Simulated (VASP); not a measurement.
# SiO2 (P1) in VASP: single point with r2SCAN

Aim: the single point of SiO2 with r2SCAN.

All numbers are computed with VASP 6.6.1; they aren't measurements. Logs are shortened: lines on timing, memory, paths and dates and some standing lists are left out, and cuts for length are marked.

### Step 1. The cell of the first run

The typed cell holds 36 atoms: a = 10.568 Å, b = 10.568 Å, c = 5.284 Å, α = 97.60°, β = 97.60°, γ = 97.60°.

### Step 2. Single point, r2SCAN (atoms moved at random)

INCAR reads:

```
METAGGA = R2SCAN
ISMEAR = 0
SIGMA = 0.03
LWAVE = False
LCHARG = False
ISIF = 2
ISYM = 0
PREC = Accurate
LASPH = True
LREAL = False
ALGO = Normal
EDIFF = 1E-6
NELM = 120
GGA_COMPAT = False
ENCUT = 640
EFERMI = MIDGAP
LMIXTAU = True
```

KPOINTS reads:

```
k-points
0
Gamma
  1 1 1
```

POSCAR reads:

```
SiO2
1.0
    7.9511441926      4.5905952400      5.2330851628
   -7.9511441926      4.5905952400      5.2330851628
    0.0000000000     -4.5905952400      2.6165425814
Si O
12 24
Direct
    0.1473750000      0.2459960000      0.7141380000
    0.1411690000      0.7463640000      0.7151400000
    0.6365210000      0.2434820000      0.7056050000
    0.6457190000      0.7524680000      0.7091690000
    0.2490970000      0.3580810000      0.2717990000
    0.2543320000      0.8624950000      0.2906380000
    0.7521890000      0.3602430000      0.2805280000
    0.7532690000      0.8628630000      0.2818070000
    0.3657520000      0.1396020000      0.4958040000
    0.3558430000      0.6483580000      0.5142320000
    0.8553510000      0.1419840000      0.4922570000
    0.8548590000      0.6415170000      0.4971310000
    0.1659460000      0.3299280000     -0.0034810000
    0.1688590000      0.8336470000      0.0032920000
    0.6695590000      0.3350370000     -0.0019130000
    0.6674280000      0.8358670000      0.0026700000
    0.3282160000     -0.0004890000      0.3322730000
    0.3380320000      0.5003190000      0.3374050000
    0.8325410000      0.0009420000      0.3248520000
    0.8365230000      0.4978460000      0.3277170000
   -0.0047670000      0.1655820000      0.6694390000
    0.0024840000      0.6666560000      0.6654660000
    0.5042450000      0.1641050000      0.6677480000
    0.4950970000      0.6675540000      0.6630610000
    0.3464160000      0.2549440000      0.3097350000
    0.3429750000      0.7527500000      0.3021570000
    0.8453950000      0.2520500000      0.3178090000
    0.8444320000      0.7485860000      0.3118640000
    0.2458760000      0.1515780000      0.6856920000
    0.2542780000      0.6540850000      0.6930460000
    0.7514330000      0.1542010000      0.7001690000
    0.7515680000      0.6570920000      0.7004130000
    0.1550330000      0.3426330000      0.5067910000
    0.1575200000      0.8462930000      0.4949250000
    0.6544910000      0.3471290000      0.5043940000
    0.6529310000      0.8437370000      0.5147300000
```

Potentials or basis: VASP PAW PBE potentials, release 64 (Si, O).

Command:

```sh
$ cat potpaw_PBE.64/Si/POTCAR potpaw_PBE.64/O/POTCAR > POTCAR
$ mpirun -np 8 vasp_std > vasp.out
```

OUTCAR:

```text
METAGGA = R2SCAN
   ISMEAR = 0
   ISIF = 2
   ISYM = 0
   PREC = Accurate
   LASPH = True
   LREAL = False
   EDIFF = 1E-6
   NELM = 120
   ENCUT = 640
   EFERMI = MIDGAP

 ion  position               nearest neighbor table
   1  0.147  0.246  0.714-  29 1.54  33 1.60  13 1.61  21 1.69   9 2.99   5 3.01   5 3.02  11 3.15

   2  0.141  0.746  0.715-  22 1.56  14 1.64  30 1.65  34 1.68  10 2.88   6 3.00  12 3.09   6 3.14

   3  0.637  0.243  0.706-  23 1.51  31 1.63  35 1.63  15 1.68   9 2.94  11 2.97   7 3.02   7 3.14

   4  0.646  0.752  0.709-  36 1.50  32 1.60  16 1.65  24 1.69  12 2.92   8 2.96   8 3.10  10 3.10

   5  0.249  0.358  0.272-  13 1.57  25 1.61  18 1.63  33 1.70   1 3.01   1 3.02   9 3.06
   6  0.254  0.862  0.291-  17 1.53  26 1.59  34 1.59  14 1.63  10 2.95   2 3.00   9 3.01   2 3.14

   7  0.752  0.360  0.281-  20 1.57  15 1.60  27 1.62  35 1.68  11 2.96   3 3.02  12 3.04   3 3.14

   8  0.753  0.863  0.282-  19 1.56  16 1.60  28 1.65  36 1.74   4 2.96  12 2.99  11 3.01   4 3.10

   9  0.366  0.140  0.496-  17 1.58  23 1.59  25 1.68  29 1.72   3 2.94   1 2.99   6 3.01   5 3.06

  10  0.356  0.648  0.514-  30 1.52  24 1.55  26 1.68  18 1.69   2 2.88   6 2.95   4 3.10
  11  0.855  0.142  0.492-  27 1.58  19 1.60  21 1.61  31 1.66   7 2.96   3 2.97   8 3.01   1 3.15

  12  0.855  0.642  0.497-  28 1.60  20 1.63  32 1.64  22 1.66   4 2.92   8 2.99   7 3.04   2 3.09

  13  0.166  0.330  0.997-   5 1.57   1 1.61
  14  0.169  0.834  0.003-   6 1.63   2 1.64
  15  0.670  0.335  0.998-   7 1.60   3 1.68
  16  0.667  0.836  0.003-   8 1.60   4 1.65
  17  0.328  1.000  0.332-   6 1.53   9 1.58
  18  0.338  0.500  0.337-   5 1.63  10 1.69
[... 16 lines left out ...]
  35  0.654  0.347  0.504-   3 1.63   7 1.68
  36  0.653  0.844  0.515-   4 1.50   8 1.74

IMPORTANT INFORMATION: All symmetrisations will be switched off!
NOSYMM: (Re-)initialisation of all symmetry stuff for point group C_1.

----------------------------------------------------------------------------------------

                                     Primitive cell

  volume of cell :     573.0304

  direct lattice vectors                    reciprocal lattice vectors
     7.951144193  4.590595240  5.233085163     0.062884031  0.036306112  0.063697288
    -7.951144193  4.590595240  5.233085163    -0.062884031  0.036306112  0.063697288
     0.000000000 -4.590595240  2.616542581     0.000000000 -0.145224450  0.127394576

  length of vectors
    10.567849306 10.567849306  5.283924653     0.096591302  0.096591302  0.193182605

  position of ions in fractional coordinates (direct lattice)
     0.147375000  0.245996000  0.714138000
     0.141169000  0.746364000  0.715140000
     0.636521000  0.243482000  0.705605000
[... 134 lines left out ...]
   NUPDOWN=      -1.0000    fix difference up-down
   EMIN   =  10.00;   EMAX   =-10.00  energy-range for DOS
   EFERMI =   0.00;   METHOD = MIDGAP
   ISMEAR =     0;   SIGMA  =   0.03  broadening in eV -4-tet -1-fermi 0-gaus
   EFERMI_NEDOS =   21; number of points for ismear=-14 and -15
   IALGO  =     38    algorithm
   IMIX   =      4    mixing-type and parameters
     AMIX     =   0.40;   BMIX     =  1.00
     AMIX_MAG =   1.60;   BMIX_MAG =  1.00
  volume/ion in A,a.u.               =      15.92       107.42
  Fermi-wavevector in a.u.,A,eV,Ry     =   1.137058  2.148728 17.590989  1.292901
  Thomas-Fermi vector in A             =   2.273763
   LORBIT       =      0    0 simple, 1 ext, 2 COOP (PROOUT), +10 PAW based schemes
   METAGGA = R2SCAN    functional components
   LHFCALC =     F    Hartree Fock is set to
   AEXX    =    0.0000 exact exchange contribution
   IVDW    =     0    specifies the selected vdW correction
   LEPSILON=     F    determine dielectric tensor
   LRPA    =     F    only Hartree local field effects (RPA)

   CSHIFT  =0.1000    complex shift for real part using Kramers Kronig

   OMEGAMAX=  -1.0    maximum frequency
 non-spin polarized calculation
 Gauss-broadening in eV      SIGMA  =   0.03
  energy-cutoff  :      640.00
  volume of cell :      573.03
 maximum number of plane-waves:     21089
 NGX is ok and might be reduce to    90
   NGX = 43   NGY = 43   NGZ = 21

 number of electron     191.9999997 magnetization

 Free energy of the ion-electron system (eV)
  ---------------------------------------------------
  ext. energy  EPLUGINS =         0.00000000
  ---------------------------------------------------
  free energy    TOTEN  =      -351.71885503 eV

  energy without entropy =     -351.71885503  energy(sigma->0) =     -351.71885503

 E-fermi :   2.0947     XC(G=0):  -8.1510

 val. band max:       -0.8306486067   @ k =   0.0000   0.0000   0.0000
 cond. band min:       5.0200520122   @ k =   0.0000   0.0000   0.0000
 fundamental gap:      5.8507006189
 Fermi energy:         2.0947017028

 k-point     1 :       0.0000    0.0000    0.0000
  band No.  band energies     occupation
      1     -22.0213      2.00000
      2     -21.6625      2.00000
      3     -21.4516      2.00000
      4     -21.0884      2.00000
      5     -21.0306      2.00000
      6     -20.9185      2.00000
[... 100 lines left out ...]
    107       8.5753      0.00000
    108       8.6622      0.00000
 [bands above 108 left out]

------------------------ aborting loop because EDIFF is reached ----------------------------------------

  FORCE on cell =-STRESS in cart. coord.  units (eV):
  Direction    XX          YY          ZZ          XY          YZ          ZX
  --------------------------------------------------------------------------------------
  -------------------------------------------------------------------------------------
  Total        5.2713952      2.8710037      4.5440064     -4.2103717      3.1551825      1.6133146
  in kB       14.7386759      8.0272474     12.7049170    -11.7720836      8.8218036      4.5107833
  external PRESSURE =      11.8236134 kB  Pullay stress =       0.0000000 kB

 VOLUME and BASIS-vectors are now :
 -----------------------------------------------------------------------------
  energy-cutoff  :      640.00
  volume of cell :      573.03
      direct lattice vectors                 reciprocal lattice vectors
     7.951144193  4.590595240  5.233085163     0.062884031  0.036306112  0.063697288
    -7.951144193  4.590595240  5.233085163    -0.062884031  0.036306112  0.063697288
     0.000000000 -4.590595240  2.616542581     0.000000000 -0.145224450  0.127394576

 POSITION                                       TOTAL-FORCE (eV/Angst)
 -----------------------------------------------------------------------------------
     -0.78415     -1.47251      3.92712        -3.804393     -1.262587     -1.820858
     -4.81199      0.79139      6.51573        -0.565826      1.308905      2.755505
      3.12511      0.80059      6.45138         1.171591      2.451283      6.735839
     -0.84878      3.16300      9.17240        -0.236438     -6.074515     -0.647962
     -0.86655      1.53959      3.88859        -1.067404     -2.117543      2.463286
     -4.83559      3.79270      6.60492         0.250663     -0.826092     -4.446983
[... 28 lines left out ...]
      2.44388      2.28256      6.56133         0.579232      0.752910     -0.534631
     -1.51713      4.50768      9.17900        -1.131155      6.715837     -0.000646
 -----------------------------------------------------------------------------------
    total drift:                               -0.000478      0.000273      0.000037

  FREE ENERGIE OF THE ION-ELECTRON SYSTEM (eV)
  ---------------------------------------------------
  free  energy   TOTEN  =      -351.7188550310 eV

  energy  without entropy=     -351.7188550310  energy(sigma->0) =     -351.71885503
```

stdout:

```text
POSCAR found type information on POSCAR SiO
 POSCAR found :  2 types and      36 ions
 scaLAPACK will be used
 -----------------------------------------------------------------------------
|                                                                             |
|           W    W    AA    RRRRR   N    N  II  N    N   GGGG   !!!           |
|           W    W   A  A   R    R  NN   N  II  NN   N  G    G  !!!           |
[... 31 lines left out ...]
|                                                                             |
 -----------------------------------------------------------------------------

 LDA part: xc-table for (None), standard interpolation
 POSCAR, INCAR and KPOINTS ok, starting setup
 FFT: planning ... GRIDC
 FFT: planning ... GRID_SOFT
 FFT: planning ... GRID
 WAVECAR not read
 entering main loop
```

Wall time 2.3 min (8 MPI ranks of Intel Xeon Platinum 8488C (Sapphire Rapids), shared host); peak memory 0.28 GiB.

Results:

```yaml
Free_energy: -351.7189 eV
Pressure: 1.2 GPa
Largest_force: 7.263 eV/Å
Band_gap_on_the_k_mesh: 5.85 eV
```

Forces in eV/Å, atoms in the order of the input:
```
Si  -3.804 -1.263 -1.821
Si  -0.566  1.309  2.756
Si   1.172  2.451  6.736
Si  -0.236 -6.075 -0.648
Si  -1.067 -2.118  2.463
Si   0.251 -0.826 -4.447
Si  -0.292 -1.799 -1.528
Si   0.482 -2.671 -2.057
Si  -4.329 -0.608 -0.858
Si   2.550  4.252 -3.183
Si   0.386 -1.568  2.078
Si   1.680 -0.630  0.834
O    0.183  0.212 -0.389
O    0.654  0.717 -0.845
O    0.713  0.328 -1.447
O    0.699  0.225 -0.577
O   -0.619  2.108  3.058
O   -1.196 -0.387 -0.022
O   -0.338  0.412  0.765
O   -1.246  0.345  1.801
O    0.787  0.946  1.026
O   -1.134 -0.689 -2.213
O   -1.145 -2.176 -3.536
O    1.909  1.097  3.671
O    2.546 -1.318 -0.156
O    1.834 -1.284  0.551
O   -0.512  0.960 -0.331
O   -1.347  0.685  0.151
O    4.406  1.756  0.421
O   -3.128 -3.049 -0.298
O   -0.050  0.695 -0.954
O    1.056  0.589 -0.371
O    0.131  2.447 -0.252
O    0.124 -2.545  0.158
O    0.579  0.753 -0.535
O   -1.131  6.716 -0.001
```

Stress tensor (GPa, compression positive):
```
 1.47 -1.18  0.45
-1.18  0.80  0.88
 0.45  0.88  1.27
```

Caveat: the k points lie up to 1.21 Å⁻¹ apart, too coarse for converged energies, forces and pressures; the cell differs from its parent crystal (atoms moved at random); the PAW data sets were made with another functional, which shifts forces and pressure a little. A k mesh can miss the band edges.
